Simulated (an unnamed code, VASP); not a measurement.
## BiB2Sb: VASP beside the unnamed code

```
CELL_PARAMETERS angstrom
3.81290 0.00000 0.00000
0.00000 3.81290 0.00000
0.00000 0.00000 5.39040
ATOMIC_POSITIONS crystal
Sb 0.00000 0.00000 0.00000
B 0.00000 0.50000 0.76198
B 0.50000 0.00000 0.23802
Bi 0.50000 0.50000 0.50000
```

Alike in both runs: task single point; functional PBE; k mesh 6 × 6 × 4; no spin polarisation.

```csv
,VASP,unnamed code
version,VASP 6.6.1,unnamed code
potentials or method,"VASP PAW PBE potentials, release 64 (Sb, B, Bi_d)","plane waves, PAW"
plane-wave cutoff (eV),520,420
occupations,"gaussian, width 0.01 eV",fixed
valence electrons in the cell,26,36
```

```tsv
	VASP	unnamed code	unnamed code less VASP
gap on the k mesh at the Fermi level (eV)	0.62	0.63	+0.009
pressure (GPa)	0.2	0.0	-0.17
rms of the force components (eV/Å)	0.017	0.000	-0.0171
```

VASP's potentials hold 26 valence electrons a cell and the unnamed code's 36, so a difference there can come from the potentials and not from the codes.

Spin-orbit coupling is off throughout.

Run times:

|  | VASP | unnamed code |
| --- | --- | --- |
| wall time | not given | 2.9 s |
| run on | 1 core | 2 threads |
| processor | AMD EPYC 7R13 (Zen 3) | Arm Neoverse V1 |
| launch command | `mpirun -np 1 vasp_std > vasp.out` | `dft run input.yaml --threads 2 --pin off --max-ram 2764MiB --backend cpu --events-out ev --progress --plain --runs-dir out` |

Each run was timed once on a shared host, so it is rough. A time includes anything else that the run computed. The unnamed code was a development build.
